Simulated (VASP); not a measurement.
# Ta (P-1) in VASP: relaxation of the atoms with LDA

Aim: the relaxation of the atoms of Ta with LDA.

Program: VASP 6.6.1. These are calculated values, not measurements. Logs are shortened: lines on timing, memory, paths and dates and some standing lists are left out, and cuts for length are marked.

**1. The cell of the first run**

The typed cell holds 2 atoms: a = 2.839 Å, b = 2.839 Å, c = 5.066 Å, α = 90.00°, β = 90.00°, γ = 120.00°.

**2. Relaxation of the atoms, LDA**

INCAR

```
SYSTEM = Ta
PREC = Accurate
ENCUT = 520
EDIFF = 1E-7
ISMEAR = 0
SIGMA = 0.15
LREAL = .False.
LASPH = .True.
NELM = 80
ALGO = Fast
ISIF = 2
LWAVE = .False.
LCHARG = .False.
IBRION = 2
NSW = 100
EDIFFG = -0.01
KPAR = 2
```

KPOINTS

```
Automatic mesh
0
Gamma
  12 12 8
  0 0 0
```

POSCAR

```
Ta
1.0
    2.8385205513      0.0000000000      0.0000000000
   -1.4192602757      2.4582309066      0.0000000000
    0.0000000000      0.0000000000      5.0658835747
Ta
2
Direct
    0.6768599404      0.3429975353      0.7479866166
    0.3231400596      0.6570024647      0.2520133834
```

Potentials or basis: VASP PAW LDA potentials, release 64 (Ta_pv).

Command:

```sh
$ cat potpaw_LDA.64/Ta_pv/POTCAR > POTCAR
$ mpirun -np 2 vasp_std > vasp.out
```

OUTCAR:

```text
SYSTEM = Ta
   PREC = Accurate
   ENCUT = 520
   EDIFF = 1E-7
   ISMEAR = 0
   LREAL = .False.
   LASPH = .True.
   NELM = 80
   ISIF = 2
   IBRION = 2
   NSW = 100
   EDIFFG = -0.01

 ion  position               nearest neighbor table
   1  0.677  0.343  0.748-   2 2.97   2 3.00   2 3.01   2 3.03   2 3.04   2 3.06
   2  0.323  0.657  0.252-   1 2.97   1 3.00   1 3.01   1 3.03   1 3.04   1 3.06

  LATTYP: Found a hexagonal cell.
 ALAT       =     2.8385205513
 C/A-ratio  =     1.7846915261

  Lattice vectors:

 A1 = (   2.8385205513,   0.0000000000,   0.0000000000)
 A2 = (  -1.4192602757,   2.4582309066,   0.0000000000)
 A3 = (   0.0000000000,   0.0000000000,   5.0658835747)

Analysis of symmetry for initial positions (statically):
=====================================================================
 Subroutine PRICEL returns:
 Original cell was already a primitive cell.

 Routine SETGRP: Setting up the symmetry group for a
 hexagonal supercell.

 Subroutine GETGRP returns: Found  2 space group operations
 (whereof  2 operations were pure point group operations)
 out of a pool of 24 trial point group operations.

The static configuration has the point symmetry S_2 .

Analysis of symmetry for dynamics (positions and initial velocities):
=====================================================================
 Subroutine PRICEL returns:
 Original cell was already a primitive cell.

 Routine SETGRP: Setting up the symmetry group for a
 hexagonal supercell.

 Subroutine GETGRP returns: Found  2 space group operations
 (whereof  2 operations were pure point group operations)
 out of a pool of 24 trial point group operations.

The dynamic configuration has the point symmetry S_2 .

 Subroutine INISYM returns: Found  2 space group operations
 (whereof  2 operations are pure point group operations),
 and found     1 'primitive' translations

----------------------------------------------------------------------------------------

                                     Primitive cell

  volume of cell :      35.3484

  direct lattice vectors                    reciprocal lattice vectors
     2.838520551  0.000000000  0.000000000     0.352296199  0.203398305  0.000000000
    -1.419260276  2.458230907  0.000000000     0.000000000  0.406796610  0.000000000
     0.000000000  0.000000000  5.065883575     0.000000000  0.000000000  0.197398931

  length of vectors
     2.838520551  2.838520551  5.065883575     0.406796610  0.406796610  0.197398931

  position of ions in fractional coordinates (direct lattice)
     0.676859940  0.342997535  0.747986617
     0.323140060  0.657002465  0.252013383

  ion indices of the primitive-cell ions
   primitive index   ion index
                 1           1
                 2           2

----------------------------------------------------------------------------------------

 KPOINTS: Automatic mesh

Automatic generation of k-mesh.
 Grid dimensions read from file:
 generate k-points for:   12   12    8

 Generating k-lattice:

  Cartesian coordinates                     Fractional coordinates (reciprocal lattice)
     0.029358017  0.016949859  0.000000000     0.083333333  0.000000000  0.000000000
     0.000000000  0.033899718  0.000000000     0.000000000  0.083333333  0.000000000
     0.000000000  0.000000000  0.024674866     0.000000000  0.000000000  0.125000000

  Length of vectors
     0.033899718  0.033899718  0.024674866

  Shift w.r.t. Gamma in fractional coordinates (k-lattice)
     0.000000000  0.000000000  0.000000000

 Subroutine IBZKPT returns following result:
 ===========================================

 Found    580 irreducible k-points:

 Following reciprocal coordinates:
            Coordinates               Weight
  0.000000  0.000000  0.000000      1.000000
  0.083333  0.000000  0.000000      2.000000
  0.000000  0.083333  0.000000      2.000000
 -0.083333  0.083333  0.000000      2.000000
  0.166667  0.000000  0.000000      2.000000
  0.000000  0.166667  0.000000      2.000000
[... 16 lines left out ...]
  0.166667  0.083333  0.000000      2.000000
 -0.083333  0.250000  0.000000      2.000000
 [... further k-points ...]
   k-points           NKPTS =    580   k-points in BZ     NKDIM =    580   number of bands    NBANDS=     15
   number of dos      NEDOS =    301   number of ions     NIONS =      2
   total plane-waves  NPLWV =  23040
   dimension x,y,z NGX =    24 NGY =   24 NGZ =   40
   dimension x,y,z NGXF=    48 NGYF=   48 NGZF=   80
   ions per type =               2
   NGX,Y,Z   is equivalent  to a cutoff of  14.06, 14.06, 13.13 a.u.
   NGXF,Y,Z  is equivalent  to a cutoff of  28.11, 28.11, 26.25 a.u.
 SYSTEM =  Ta
   PREC   = accura    normal or accurate (medium, high low for compatibility)
   ISTART =      0    job   : 0-new  1-cont  2-samecut
   ICHARG =      2    charge: 1-file 2-atom 10-const
   ISPIN  =      1    spin polarized calculation?
   LNONCOLLINEAR =      F non collinear calculations
   LSORBIT =      F    spin-orbit coupling
   LASPH  =      T    aspherical Exc in radial PAW
   ENCUT  =  520.0 eV  38.22 Ry    6.18 a.u.   5.28  5.28  9.42*2*pi/ulx,y,z
   NELM   =     80;   NELMIN=  2; NELMDL= -5     # of ELM steps
   EDIFF  = 0.1E-06   stopping-criterion for ELM
   LREAL  =      F    real-space projection
   EDIFFG = -.1E-01   stopping-criterion for IOM
   NSW    =    100    number of steps for IOM
   IBRION =      2    ionic relax: 0-MD 1-quasi-New 2-CG
   NFREE  =      1    steps in history (QN), initial steepest desc. (CG)
   ISIF   =      2    stress and relaxation
   ISYM   =      2    0-nonsym 1-usesym 2-fastsym
   POTIM  = 0.5000    time-step for ionic-motion
   TEBEG  =    0.0;   TEEND  =   0.0 temperature during run
   PSTRESS=    0.0 pullay stress
   NELECT =      22.0000    total number of electrons
   NUPDOWN=      -1.0000    fix difference up-down
   EMIN   =  10.00;   EMAX   =-10.00  energy-range for DOS
   EFERMI =   0.00;   METHOD = LEGACY
   ISMEAR =     0;   SIGMA  =   0.15  broadening in eV -4-tet -1-fermi 0-gaus
   EFERMI_NEDOS =   21; number of points for ismear=-14 and -15
   IALGO  =     68    algorithm
   IMIX   =      4    mixing-type and parameters
     AMIX     =   0.40;   BMIX     =  1.00
     AMIX_MAG =   1.60;   BMIX_MAG =  1.00
  volume/ion in A,a.u.               =      17.67       119.27
  Fermi-wavevector in a.u.,A,eV,Ry     =   1.397738  2.641342 26.581312  1.953671
  Thomas-Fermi vector in A             =   2.520965
   LORBIT       =      0    0 simple, 1 ext, 2 COOP (PROOUT), +10 PAW based schemes
   GGA     = CA    functional components
   LHFCALC =     F    Hartree Fock is set to
   AEXX    =    0.0000 exact exchange contribution
   IVDW    =     0    specifies the selected vdW correction
   LEPSILON=     F    determine dielectric tensor
   LRPA    =     F    only Hartree local field effects (RPA)
 conjugate gradient relaxation of ions
 non-spin polarized calculation
 RMM-DIIS sequential band-by-band and
 Gauss-broadening in eV      SIGMA  =   0.15
  energy-cutoff  :      520.00
  volume of cell :       35.35
 maximum number of plane-waves:       972
 NGX is ok and might be reduce to    24

--------------------------------------- Ionic step        1  -------------------------------------------

 number of electron      22.0000000 magnetization

 Free energy of the ion-electron system (eV)
  ---------------------------------------------------
  ext. energy  EPLUGINS =         0.00000000
  ---------------------------------------------------
  free energy    TOTEN  =       -25.06399830 eV

  energy without entropy =      -25.04022624  energy(sigma->0) =      -25.05211227

------------------------ aborting loop because EDIFF is reached ----------------------------------------

  FORCE on cell =-STRESS in cart. coord.  units (eV):
  Direction    XX          YY          ZZ          XY          YZ          ZX
  --------------------------------------------------------------------------------------
  -------------------------------------------------------------------------------------
  Total        0.3053500     -0.1210659      0.2545352      0.1410603      0.0129095      0.0080213
  in kB       13.8400783     -5.4873487     11.5368833      6.3935997      0.5851255      0.3635662
  external PRESSURE =       6.6298710 kB  Pullay stress =       0.0000000 kB
[... 89 lines left out ...]
  FREE ENERGIE OF THE ION-ELECTRON SYSTEM (eV)
  ---------------------------------------------------
  free  energy   TOTEN  =       -25.0668928697 eV

  energy  without entropy=      -25.0431082640  energy(sigma->0) =      -25.05500057

[... ionic steps 4 to 34 ...]

--------------------------------------- Ionic step       35  -------------------------------------------

 number of electron      21.9999998 magnetization

------------------------ aborting loop because EDIFF is reached ----------------------------------------

  FORCE on cell =-STRESS in cart. coord.  units (eV):
  Direction    XX          YY          ZZ          XY          YZ          ZX
  --------------------------------------------------------------------------------------
  -------------------------------------------------------------------------------------
  Total        3.2774696     -1.1033427     -2.3082277      0.0000100      0.0000081     -0.0000180
  in kB      148.5522818    -50.0093370   -104.6211087      0.0004544      0.0003667     -0.0008161
  external PRESSURE =      -2.0260546 kB  Pullay stress =       0.0000000 kB
[... 57 lines left out ...]
  energy  without entropy=      -25.3231244816  energy(sigma->0) =      -25.33415242

--------------------------------------- Ionic step       37  -------------------------------------------

 number of electron      21.9999998 magnetization

 Free energy of the ion-electron system (eV)
  ---------------------------------------------------
  ext. energy  EPLUGINS =         0.00000000
  ---------------------------------------------------
  free energy    TOTEN  =       -25.34518737 eV

  energy without entropy =      -25.32313136  energy(sigma->0) =      -25.33415936

 E-fermi :   5.8583     XC(G=0): -12.8781

 val. band max:        5.8561127143   @ k =  -0.4167   0.3333   0.0000
 cond. band min:       5.8590048650   @ k =  -0.4167  -0.3333   0.2500
 fundamental gap:      0.0028921507
 Fermi energy:         5.8582877250

 k-point     1 :       0.0000    0.0000    0.0000
  band No.  band energies     occupation
      1     -28.5196      2.00000
      2     -27.3852      2.00000
      3     -27.3342      2.00000
      4     -27.2697      2.00000
      5     -27.2046      2.00000
      6     -27.1197      2.00000
      7      -2.3357      2.00000
      8       0.9227      2.00000
      9       4.5694      2.00000
     10       6.2068      0.00102
     11       6.2448      0.00027
     12       7.0308      0.00000
     13       7.1080      0.00000
     14       7.5330      0.00000
     15       8.0000      0.00000
[... 397 lines left out ...]
 k-point    24 :      -0.0833    0.2500    0.0000
  band No.  band energies     occupation
      1     -28.3904      2.00000
      2     -27.8133      2.00000
      3     -27.7133      2.00000
      4     -27.4512      2.00000
      5     -27.3597      2.00000
      6     -27.2711      2.00000
      7      -0.5930      2.00000
      8       2.4411      2.00000
      9       3.7430      2.00000
     10       4.8125      2.00000
     11       5.7807      1.53564
     12       6.5705      0.00000
     13       7.0136      0.00000
     14       8.5161      0.00000
     15       9.3236      0.00000

 [... further k-points ...]

------------------------ aborting loop because EDIFF is reached ----------------------------------------

  FORCE on cell =-STRESS in cart. coord.  units (eV):
  Direction    XX          YY          ZZ          XY          YZ          ZX
  --------------------------------------------------------------------------------------
  -------------------------------------------------------------------------------------
  Total        3.2773711     -1.1034411     -2.3083731      0.0000004      0.0000017      0.0000016
  in kB      148.5478212    -50.0137970   -104.6276952      0.0000192      0.0000768      0.0000720
  external PRESSURE =      -2.0312236 kB  Pullay stress =       0.0000000 kB
[... 17 lines left out ...]
  FREE ENERGIE OF THE ION-ELECTRON SYSTEM (eV)
  ---------------------------------------------------
  free  energy   TOTEN  =       -25.3451873661 eV

  energy  without entropy=      -25.3231313602  energy(sigma->0) =      -25.33415936

 reached required accuracy - stopping structural energy minimisation
```

Wall time 30 min (2 MPI ranks of AMD EPYC 9R45 (Zen 5), shared host); peak memory 0.36 GiB.

What came out:

| Item | Value |
| --- | --- |
| Free energy | -25.3452 eV |
| Energy gained by relaxing | 140.6 meV/atom |
| Ionic steps | 37 |
| Pressure after relaxing | -0.2 GPa |
| Largest force after relaxing | 0.004 eV/Å |
| Band gap on the k mesh | zero (bands 11 and 12 overlap by 3.69 eV) |

Forces in eV/Å, atoms in the order of the input:
```
Ta   0.000  0.002  0.003
Ta   0.000 -0.002 -0.003
```

Stress tensor (GPa, compression positive):
```
 14.85   0.00   0.00
  0.00  -5.00   0.00
  0.00   0.00 -10.46
```

Step by step:
```tsv
step	energy change (eV)	largest force (eV/Å)	pressure (GPa)
1	0.0000	0.2638	0.66
2	-0.0028	0.0851	0.62
3	-0.0029	0.0635	0.61
4	-0.0033	0.0728	0.62
5	-0.0049	0.1068	0.62
6	-0.0100	0.1830	0.61
7	-0.0271	0.3052	0.55
8	-0.0757	0.4857	0.41
9	-0.1632	0.7912	0.34
10	-0.0019	0.8246	1.20
11	-0.1598	0.9763	0.50
12	-0.1676	0.8688	0.40
13	-0.1677	0.8695	0.40
14	-0.1678	0.8717	0.40
15	-0.1680	0.8759	0.40
16	-0.1684	0.8846	0.40
17	-0.1688	0.9017	0.42
18	-0.1692	0.8999	0.41
19	-0.1707	0.8957	0.41
20	-0.1735	0.8880	0.39
21	-0.1791	0.8718	0.36
22	-0.1899	0.8372	0.30
23	-0.2100	0.7581	0.20
24	-0.2430	0.5784	0.03
25	-0.2739	0.2860	-0.14
26	-0.2742	0.2816	-0.13
27	-0.2773	0.1850	-0.18
28	-0.2795	0.1044	-0.19
29	-0.2802	0.0774	-0.20
30	-0.2809	0.0390	-0.20
31	-0.2809	0.0423	-0.20
32	-0.2811	0.0264	-0.20
33	-0.2812	0.0136	-0.20
34	-0.2811	0.0267	-0.20
35	-0.2812	0.0112	-0.20
36	-0.2812	0.0115	-0.20
37	-0.2812	0.0036	-0.20
```

Final structure:
```
Ta
1.0
     2.83852    0.00000    0.00000
    -1.41926    2.45823    0.00000
     0.00000    0.00000    5.06588
Ta
2
Cartesian
  1.4193 1.2288 3.7993
  0.0000 1.2294 1.2666
```

Levels at points of the mesh, in eV from the Fermi level:
| k point | band 8 | band 9 | band 10 | band 11 | band 12 | band 13 | band 14 | band 15 |
| --- | --- | --- | --- | --- | --- | --- | --- | --- |
| (0.00, 0.00, 0.00) | -4.94 | -1.29 | 0.35 | 0.39 | 1.17 | 1.25 | 1.67 | 2.14 |
| (0.50, 0.00, 0.00) | -3.73 | -2.14 | -2.14 | -0.30 | -0.29 | 2.86 | 2.87 | 7.12 |
| (0.00, 0.50, 0.00) | -4.48 | -4.03 | 0.60 | 0.75 | 0.90 | 3.06 | 6.33 | 6.72 |
| (0.50, 0.50, 0.00) | -3.73 | -2.14 | -2.14 | -0.30 | -0.29 | 2.86 | 2.87 | 7.12 |
| (0.00, 0.00, 0.50) | -6.28 | -1.14 | -1.14 | 0.92 | 0.92 | 0.98 | 0.98 | 4.15 |
| (0.50, 0.00, 0.50) | -4.68 | -2.69 | -2.69 | 2.33 | 2.33 | 3.25 | 3.25 | 6.81 |
| (0.00, 0.50, 0.50) | -3.68 | -2.69 | -2.69 | 0.91 | 0.92 | 2.72 | 2.73 | 6.01 |
| (0.50, 0.50, 0.50) | -4.68 | -2.69 | -2.69 | 2.33 | 2.33 | 3.25 | 3.25 | 6.81 |

Caveat: spin-orbit coupling is left out, which moves the levels of the heavy elements.
